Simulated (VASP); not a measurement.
Set up this calculation in VASP 6.6.1, as the native input.

```yaml
Task: relaxation of cell and atoms
Functional: PBE
Potentials_or_basis: VASP PAW PBE potentials, release 64 (Mg_sv, O)
Cutoff: 840 eV
k_mesh: 6 × 6 × 6
Occupations: gaussian, width 0.1 eV
Spin: no spin polarisation
Dipole_correction: no
Further_INCAR_settings: ALGO = Normal; EDIFF = 1e-07; IBRION = 2; EDIFFG = -0.04; NSW = 90; ISIF = 3
```

The structure of MgO lies in POSCAR:

```
MgO
1.0
    2.3511481200     -2.3511481200      0.0000000000
    2.3511481200      2.3511481200      0.0000000000
    0.0000000000      0.0000000000      3.3250255600
Mg O
2 2
Direct
    0.6250000000      0.6250000000      0.0000000000
    0.3750000000      0.3750000000      0.5000000000
    0.8750000000      0.1250000000      0.2500000000
    0.1250000000      0.8750000000      0.7500000000
```

The cell was generated, and may not be a known phase.

One way to write it, as run:

INCAR

```
SYSTEM = MgO
  PREC = Accurate
  ENCUT = 840
  EDIFF = 1E-7
  ISMEAR = 0
  SIGMA = 0.1
  LREAL = .FALSE.
  LASPH = .TRUE.
  NELM = 120
  ALGO = Normal
  ISIF = 3
  LWAVE = .FALSE.
  LCHARG = .FALSE.
  GGA = PE
  IBRION = 2
  NSW = 90
  EDIFFG = -0.04
  GGA_COMPAT = .FALSE.
  NELMIN = 4
```

KPOINTS

```
Automatic mesh
0
G
  6 6 6
  0 0 0
```

Potentials or basis: VASP PAW PBE potentials, release 64 (Mg_sv, O).

Launch:

```sh
$ cat potpaw_PBE.64/Mg_sv/POTCAR potpaw_PBE.64/O/POTCAR > POTCAR
$ mpirun -np 1 vasp_std > vasp.out
```

Results of the run:

* Relaxed volume: 12.19 Å³/atom
* Relaxed cell: a = 3.316 Å, b = 3.316 Å, c = 4.434 Å, α = 90.00°, β = 90.00°, γ = 90.08°
* Space group after relaxing (to 0.1 Å): I-4m2 (No. 119)
* Energy gained by relaxing: 2268.8 meV/atom
* Ionic steps: 16
* Pressure after relaxing: -0.1 GPa
* Largest force after relaxing: 0.013 eV/Å
* Band gap on the k mesh: 3.43 eV

Caveat: the volume moved by over 15 % at a fixed basis, so the end points are rough.

Run time: 12 min on 1 thread of AMD EPYC 7R43 64-Core Processor (Zen 3) (shared host), peak memory 0.19 GiB.
